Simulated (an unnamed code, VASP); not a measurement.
## ZrTe3Pd in VASP and in the unnamed code

```
CELL_PARAMETERS angstrom
3.55681 2.05352 6.28332
-3.55681 2.05352 6.28332
0.00000 -4.10705 6.28332
ATOMIC_POSITIONS crystal
Zr 0.33365 0.33365 0.33365
Zr 0.66635 0.66635 0.66635
Te 0.75952 0.41885 0.08164
Te 0.41885 0.08164 0.75952
Te 0.08164 0.75952 0.41885
Te 0.24048 0.58115 0.91836
Te 0.58115 0.91836 0.24048
Te 0.91836 0.24048 0.58115
Pd 0.16550 0.16550 0.16550
Pd 0.83450 0.83450 0.83450
```

Alike in both runs: task single point; functional PBE; k mesh 3 × 3 × 3; occupations gaussian, width 0.1 eV; collinear spin.

|  | VASP | unnamed code |
| --- | --- | --- |
| version | VASP 6.6.1 | unnamed code |
| potentials or method | VASP PAW PBE potentials, release 64 (Zr_sv, Te, Pd) | scalar-relativistic, plane waves, PAW |
| plane-wave cutoff (eV) | 500 | 420 |
| valence electrons in the cell | 80 | 156 |

|  | VASP | unnamed code | unnamed code less VASP |
| --- | --- | --- | --- |
| gap on the k mesh at the Fermi level (eV) | none | none | - |
| pressure (GPa) | -0.1 | 0.0 | +0.05 |
| traceless stress, the component that is largest in VASP (GPa) | -0.15 | -0.15 | -0.004 |
| rms of the force components (eV/Å) | 0.011 | 0.011 | -0.0002 |
| net moment per atom (μB) | 0.00 | 0.00 | 0.000 |

Atom by atom the forces differ by 0.005 eV/Å (rms over components). A gap of «none» marks a metal or a gap that the smearing closes. VASP's potentials hold 80 valence electrons a cell and the unnamed code's 156, so a difference there can come from the potentials and not from the codes. The unnamed code's warnings: seeded moment not kept.

Neither program's run includes spin-orbit coupling.

How long it took:

- unnamed code: 40 s of wall time on 1 thread of an Intel Xeon at 2.7 GHz, started by `dft run input.yaml --threads 1 --pin off --max-ram 2560MiB --backend cpu --events-out ev --progress --plain --runs-dir out`.

Each time is that of a single run on a host shared with other jobs, which can slow it. A time includes anything else that the run computed. The unnamed code was a development build.
